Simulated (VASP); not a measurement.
The system is BAs.

```
B As
1.0
    -0.01595    2.37592    2.37592
     2.37592   -0.01595    2.37592
     2.37592    2.37592   -0.01595
B As
1 1
Cartesian
  -0.0014 -0.0014 -0.0014
  1.1854 1.1854 1.1854
```

This cell differs from its parent crystal: strain along [111] -1.0%.

Base run:

| Property | Result |
| --- | --- |
| Program | VASP 6.6.1 |
| Functional | HSE06 |
| Potentials or basis | VASP PAW PBE potentials, release 64 (B, As) |
| Cutoff | 520 eV |
| k mesh | 6 × 6 × 6 |
| Occupations | gaussian, width 0.01 eV |
| Spin | no spin polarisation |

Its results: band gap on the k mesh 1.89 eV (least direct gap 4.01 eV); pressure 0.3 GPa; largest force 0.004 eV/Å.

Question: The run is repeated on the same cell with these changes: functional from HSE06 to PBE. What comes out?

Answer: Band gap on the k mesh 1.22 eV (least direct gap 3.18 eV); pressure 4.3 GPa; largest force 0.011 eV/Å.

Caveats: the PAW data sets were made with another functional, which shifts forces and pressure a little (at least some runs); the cell stands under pressure (at least some runs).

A k mesh can miss the band edges.

Wall-clock times with 2 atoms in the input: PBE single point, 12 s on one MPI rank of Intel Xeon Platinum 8488C (Sapphire Rapids); HSE06 single point, 23 min on one MPI rank of Intel Xeon 8259CL. The times give a sense of scale, and aren't a controlled comparison. The hosts were shared with other jobs, which can slow a run.
